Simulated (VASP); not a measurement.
# SiC (I-4m2) in VASP: single point with PBE

Aim: the single point of SiC with PBE.

Everything below comes from runs of VASP 6.6.1. Logs are shortened: lines on timing, memory, paths and dates and some standing lists are left out, and cuts for length are marked.

## Step 1: The cell of the first run

The structure is tetragonal, space group I-4m2 (No. 119). The conventional cell has a = 3.100 Å, b = 3.100 Å, c = 4.358 Å, α = 90.00°, β = 90.00°, γ = 90.00°. Si (site symmetry -4m2) has 4 C at 1.89 Å within 2.5 Å. Within 2.5 Å of C (site symmetry -4m2) lie 4 Si at 1.89 Å.

## Step 2: Single point, PBE

The input, INCAR:

```
  PREC = Accurate
  ENCUT = 600
  EDIFF = 1E-6
  ISMEAR = 0
  SIGMA = 0.01
  LREAL = F
  LASPH = T
  NELM = 120
  ALGO = Normal
  ISIF = 2
  LWAVE = F
  LCHARG = F
  GGA = PE
  NBANDS = 11
  GGA_COMPAT = F
```

The input, KPOINTS:

```
regular mesh
0
Gamma
  8 8 8
```

The input, POSCAR:

```
SiC
1.0
    0.0000000000      2.1923164642      2.1923164642
    2.1790000000      0.0000000000      2.1923164642
    2.1790000000      2.1923164642      0.0000000000
Si C
1 1
Direct
    0.0000000000      0.0000000000      0.0000000000
    0.7500000000      0.7500000000      0.7500000000
```

Potentials or basis: VASP PAW PBE potentials, release 64 (Si, C).

Command:

```
$ cat potpaw_PBE.64/Si/POTCAR potpaw_PBE.64/C/POTCAR > POTCAR
$ mpirun -np 1 vasp_std > vasp.out
```

OUTCAR:

```text
PREC = Accurate
   ENCUT = 600
   EDIFF = 1E-6
   ISMEAR = 0
   LREAL = F
   LASPH = T
   NELM = 120
   ISIF = 2
   GGA = PE

 ion  position               nearest neighbor table
   1  0.000  0.000  0.000-   2 1.89   2 1.89   2 1.89   2 1.89
   2  0.750  0.750  0.750-   1 1.89   1 1.89   1 1.89   1 1.89

  LATTYP: Found a body centered tetragonal cell.
 ALAT       =     3.1004036767
 C/A-ratio  =     1.4056234137

  Lattice vectors:

 A1 = (  -2.1790000000,   0.0000000000,  -2.1923164642)
 A2 = (  -2.1790000000,   0.0000000000,   2.1923164642)
 A3 = (   2.1790000000,   2.1923164642,   0.0000000000)

Analysis of symmetry for initial positions (statically):
=====================================================================
 Subroutine PRICEL returns:
 Original cell was already a primitive cell.

 Routine SETGRP: Setting up the symmetry group for a
 body centered tetragonal supercell.

 Subroutine GETGRP returns: Found  8 space group operations
 (whereof  8 operations were pure point group operations)
 out of a pool of 16 trial point group operations.

The static configuration has the point symmetry D_2d.

Analysis of symmetry for dynamics (positions and initial velocities):
=====================================================================
 Subroutine PRICEL returns:
 Original cell was already a primitive cell.

 Routine SETGRP: Setting up the symmetry group for a
 body centered tetragonal supercell.

 Subroutine GETGRP returns: Found  8 space group operations
 (whereof  8 operations were pure point group operations)
 out of a pool of 16 trial point group operations.

The dynamic configuration has the point symmetry D_2d.

 Subroutine INISYM returns: Found  8 space group operations
 (whereof  8 operations are pure point group operations),
 and found     1 'primitive' translations

----------------------------------------------------------------------------------------

                                     Primitive cell

  volume of cell :      20.9456

  direct lattice vectors                    reciprocal lattice vectors
     0.000000000  2.192316464  2.192316464    -0.229463056  0.228069263  0.228069263
     2.179000000  0.000000000  2.192316464     0.229463056 -0.228069263  0.228069263
     2.179000000  2.192316464  0.000000000     0.229463056  0.228069263 -0.228069263

  length of vectors
[... 89 lines left out ...]
   ISYM   =      2    0-nonsym 1-usesym 2-fastsym
   POTIM  = 0.5000    time-step for ionic-motion
   TEBEG  =    0.0;   TEEND  =   0.0 temperature during run
   PSTRESS=    0.0 pullay stress
   NELECT =       8.0000    total number of electrons
   NUPDOWN=      -1.0000    fix difference up-down
   EMIN   =  10.00;   EMAX   =-10.00  energy-range for DOS
   EFERMI =   0.00;   METHOD = LEGACY
   ISMEAR =     0;   SIGMA  =   0.01  broadening in eV -4-tet -1-fermi 0-gaus
   EFERMI_NEDOS =   21; number of points for ismear=-14 and -15
   IALGO  =     38    algorithm
   IMIX   =      4    mixing-type and parameters
     AMIX     =   0.40;   BMIX     =  1.00
     AMIX_MAG =   1.60;   BMIX_MAG =  1.00
  volume/ion in A,a.u.               =      10.47        70.67
  Fermi-wavevector in a.u.,A,eV,Ry     =   1.187792  2.244601 19.195765  1.410849
  Thomas-Fermi vector in A             =   2.323935
   LORBIT       =      0    0 simple, 1 ext, 2 COOP (PROOUT), +10 PAW based schemes
   GGA     = PE    functional components
   LHFCALC =     F    Hartree Fock is set to
   AEXX    =    0.0000 exact exchange contribution
   IVDW    =     0    specifies the selected vdW correction
   LEPSILON=     F    determine dielectric tensor
   LRPA    =     F    only Hartree local field effects (RPA)
 non-spin polarized calculation
 Gauss-broadening in eV      SIGMA  =   0.01
  energy-cutoff  :      600.00
  volume of cell :       20.95
 maximum number of plane-waves:       725
 NGX is ok and might be reduce to    28

 number of electron       8.0000000 magnetization

 Free energy of the ion-electron system (eV)
  ---------------------------------------------------
  ext. energy  EPLUGINS =         0.00000000
  ---------------------------------------------------
  free energy    TOTEN  =       -15.06064982 eV

  energy without entropy =      -15.06064982  energy(sigma->0) =      -15.06064982

 E-fermi :   8.0744     XC(G=0): -11.3028

 val. band max:        7.9983914515   @ k =   0.0000   0.0000   0.0000
 cond. band min:       9.3026413677   @ k =   0.0000   0.5000   0.5000
 fundamental gap:      1.3042499162
 Fermi energy:         8.0743925494

 k-point     1 :       0.0000    0.0000    0.0000
  band No.  band energies     occupation
      1      -7.3371      2.00000
      2       7.9576      2.00000
      3       7.9576      2.00000
      4       7.9984      2.00000
      5      14.0614      0.00000
      6      15.1832      0.00000
      7      15.1998      0.00000
      8      15.1998      0.00000
      9      22.3150      0.00000
     10      22.4967      0.00000
     11      24.2630      0.00000
[... 309 lines left out ...]
 k-point    24 :       0.3750    0.1250    0.1250
  band No.  band energies     occupation
      1      -5.4971      2.00000
      2       2.8808      2.00000
      3       5.7394      2.00000
      4       7.3568      2.00000
      5      14.3887      0.00000
      6      15.4801      0.00000
      7      15.8748      0.00000
      8      17.4627      0.00000
      9      19.9264      0.00000
     10      22.7893      0.00000
     11      25.2822      0.00000

 [... further k-points ...]

------------------------ aborting loop because EDIFF is reached ----------------------------------------

  FORCE on cell =-STRESS in cart. coord.  units (eV):
  Direction    XX          YY          ZZ          XY          YZ          ZX
  --------------------------------------------------------------------------------------
  -------------------------------------------------------------------------------------
  Total        0.1872455     -0.0145679     -0.0145679      0.0000000      0.0000000      0.0000000
  in kB       14.3228104     -1.1143300     -1.1143300      0.0000000      0.0000000      0.0000000
  external PRESSURE =       4.0313835 kB  Pullay stress =       0.0000000 kB

 VOLUME and BASIS-vectors are now :
 -----------------------------------------------------------------------------
  energy-cutoff  :      600.00
  volume of cell :       20.95
      direct lattice vectors                 reciprocal lattice vectors
     0.000000000  2.192316464  2.192316464    -0.229463056  0.228069263  0.228069263
     2.179000000  0.000000000  2.192316464     0.229463056 -0.228069263  0.228069263
     2.179000000  2.192316464  0.000000000     0.229463056  0.228069263 -0.228069263

 POSITION                                       TOTAL-FORCE (eV/Angst)
 -----------------------------------------------------------------------------------
      0.00000      0.00000      0.00000        -0.000000      0.000000      0.000000
      3.26850      3.28847      3.28847         0.000000     -0.000000     -0.000000
 -----------------------------------------------------------------------------------
    total drift:                                0.000000      0.000000      0.000000

  FREE ENERGIE OF THE ION-ELECTRON SYSTEM (eV)
  ---------------------------------------------------
  free  energy   TOTEN  =       -15.0606498177 eV

  energy  without entropy=      -15.0606498177  energy(sigma->0) =      -15.06064982
```

OSZICAR:

```text
N       E                     dE             d eps       ncg     rms          rms(c)
DAV:   1     0.592225702790E+01    0.59223E+01   -0.42967E+03  1354   0.689E+02
DAV:   2    -0.161842128690E+02   -0.22106E+02   -0.20877E+02  1709   0.116E+02
DAV:   3    -0.168792427104E+02   -0.69503E+00   -0.69352E+00  1635   0.172E+01
DAV:   4    -0.168820138880E+02   -0.27712E-02   -0.27711E-02  1486   0.134E+00
DAV:   5    -0.168820265212E+02   -0.12633E-04   -0.12633E-04  1620   0.866E-02    0.868E+00
DAV:   6    -0.151143740259E+02    0.17677E+01   -0.64690E+00  1466   0.113E+01    0.383E+00
DAV:   7    -0.150681065923E+02    0.46267E-01   -0.36764E-01  1574   0.348E+00    0.175E+00
DAV:   8    -0.150604262942E+02    0.76803E-02   -0.20062E-02  1463   0.947E-01    0.172E-01
DAV:   9    -0.150605344234E+02   -0.10813E-03   -0.16521E-03  1652   0.231E-01    0.112E-01
DAV:  10    -0.150606470257E+02   -0.11260E-03   -0.24471E-04  1457   0.947E-02    0.263E-02
DAV:  11    -0.150606494024E+02   -0.23766E-05   -0.44326E-05  1568   0.344E-02    0.700E-03
DAV:  12    -0.150606498177E+02   -0.41536E-06   -0.20618E-06  1365   0.865E-03
   1 F= -.15060650E+02 E0= -.15060650E+02  d E =-.904859E-30
```

Run time: 19 s. Hardware: 1 thread of AMD EPYC 7R43 (Zen 3), shared host; peak memory 0.12 GiB.

What came out:

```yaml
Free_energy: -15.0606 eV
Pressure: 0.4 GPa
Band_gap_on_the_k_mesh: 1.30 eV (least direct gap 4.52 eV)
```

Levels at points of the mesh, in eV from the valence-band top:
```
           k point  band 1  band 2  band 3  band 4  band 5  band 6  band 7  band 8  band 9
(0.00, 0.00, 0.00)  -15.34   -0.04   -0.04    0.00    6.06    7.18    7.20    7.20   14.32
(0.50, 0.00, 0.00)  -11.81   -8.50   -1.11   -1.04    5.29    7.11    7.20    9.96   16.02
(0.50, 0.50, 0.00)  -10.39   -7.81   -3.17   -3.16    1.36    4.29   13.78   13.97   14.56
(0.00, 0.50, 0.50)  -10.34   -7.73   -3.23   -3.23    1.30    4.18   13.85   13.85   14.66
```

A k mesh can miss the band edges. PBE gaps usually lie below the measured ones, often by a third to a half.
